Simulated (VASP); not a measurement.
A run of VASP 6.6.1:

Contents of INCAR:

```
SYSTEM = Si
PREC = Accurate
ENCUT = 500
EDIFF = 1E-6
ISMEAR = 0
SIGMA = 0.01
LREAL = .False.
LASPH = .True.
NELM = 120
ALGO = Normal
ISIF = 2
LWAVE = .False.
LCHARG = .False.
GGA = PE
IVDW = 13
NBANDS = 11
GGA_COMPAT = .False.
```

Contents of KPOINTS:

```
regular mesh
0
Gamma
  8 8 8
  0 0 0
```

Contents of POSCAR:

```
Si
1.0
    0.0000000000      2.7097225795      2.7097225795
    2.7097225795      0.0000000000      2.7097225795
    2.7097225795      2.7097225795      0.0000000000
Si
2
Direct
    0.7500000000      0.7500000000      0.7500000000
    0.5000000000      0.5000000000      0.5000000000
```

Potentials or basis: VASP PAW PBE potentials, release 64 (Si).

Command:

```bash
$ cat potpaw_PBE.64/Si/POTCAR > POTCAR
$ mpirun -np 1 vasp_std > vasp.out
```

Hardware: 1 thread of Intel(R) Xeon(R) Processor (Emerald Rapids), with other jobs on the host.

Question: How long does it take, and how much memory?

Answer: Wall time 9.1 s on 1 thread of Intel(R) Xeon(R) Processor (Emerald Rapids), on a shared host, peak memory 0.15 GiB. Counts: scf iterations 11, k points 29.
